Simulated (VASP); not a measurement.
Wanted: the native input for a VASP 6.6.1 run.

| Item | Value |
| --- | --- |
| Task | single point |
| Functional | r2SCAN |
| Potentials or basis | VASP PAW PBE potentials, release 64 (Si, Sn_d) |
| Cutoff | 550 eV |
| k mesh | 4 × 4 × 4 |
| Occupations | gaussian, width 0.1 eV |
| Spin | no spin polarisation |
| Dipole correction | no |
| Further INCAR settings | ALGO = Normal; EDIFF = 1e-06; NBANDS = 21 |

Crystal: Si3Sn.

```xyz
4
Lattice="0.0000 3.3015 3.3015 3.3015 0.0000 3.3015 3.3015 3.3015 0.0000" Properties=species:S:1:pos:R:3 pbc="T T T"
Si    3.3015    3.3015    3.3015
Si    1.6507    1.6507    1.6507
Si    4.9522    4.9522    4.9522
Sn    0.0000    0.0000    0.0000
```

The input as run:

POSCAR

```
Si3Sn
1.0
    0.0000000000      3.3014645896      3.3014645896
    3.3014645896      0.0000000000      3.3014645896
    3.3014645896      3.3014645896      0.0000000000
Si Sn
3 1
Direct
    0.5000000000      0.5000000000      0.5000000000
    0.2500000000      0.2500000000      0.2500000000
    0.7500000000      0.7500000000      0.7500000000
    0.0000000000      0.0000000000      0.0000000000
```

INCAR.step1

```
SYSTEM = Si3Sn
PREC = Accurate
ENCUT = 550
ISMEAR = 0
SIGMA = 0.1
LREAL = .False.
LASPH = .True.
NELM = 120
NBANDS = 21
GGA = PE
ALGO = Normal
EDIFF = 1E-5
LWAVE = .True.
LCHARG = .False.
GGA_COMPAT = .False.
```

INCAR.step2

```
SYSTEM = Si3Sn
PREC = Accurate
ENCUT = 550
EDIFF = 1E-6
ISMEAR = 0
SIGMA = 0.1
LREAL = .False.
LASPH = .True.
NELM = 120
ALGO = Normal
ISIF = 2
LWAVE = .False.
LCHARG = .True.
METAGGA = R2SCAN
LMIXTAU = .True.
LELF = .True.
LVHAR = .True.
NBANDS = 21
ISTART = 1
GGA_COMPAT = .False.
```

KPOINTS

```
Automatic mesh
0
Gamma
  4 4 4
  0 0 0
```

Potentials or basis: VASP PAW PBE potentials, release 64 (Si, Sn_d).

Run with:

```sh
$ cat potpaw_PBE.64/Si/POTCAR potpaw_PBE.64/Sn_d/POTCAR > POTCAR
$ cp INCAR.step1 INCAR
$ mpirun -np 1 vasp_std > vasp.out
$ cp INCAR.step2 INCAR
$ mpirun -np 1 vasp_std > vasp.out
```

It gave:

```yaml
Pressure: 0.0 GPa
Band_gap_on_the_k_mesh: zero (band 13 reaches 11.68 eV, above the bottom of band 14 at 6.68 eV)
```

Caveat: the k points lie up to 0.41 Å⁻¹ apart; the PAW data sets were made with another functional, which shifts forces and pressure a little; spin-orbit coupling is left out, which moves the levels of the heavy elements.

Wall time 38 s on 1 thread of AMD EPYC 9R45 96-Core Processor (Zen 5) (shared host), peak memory 0.19 GiB.
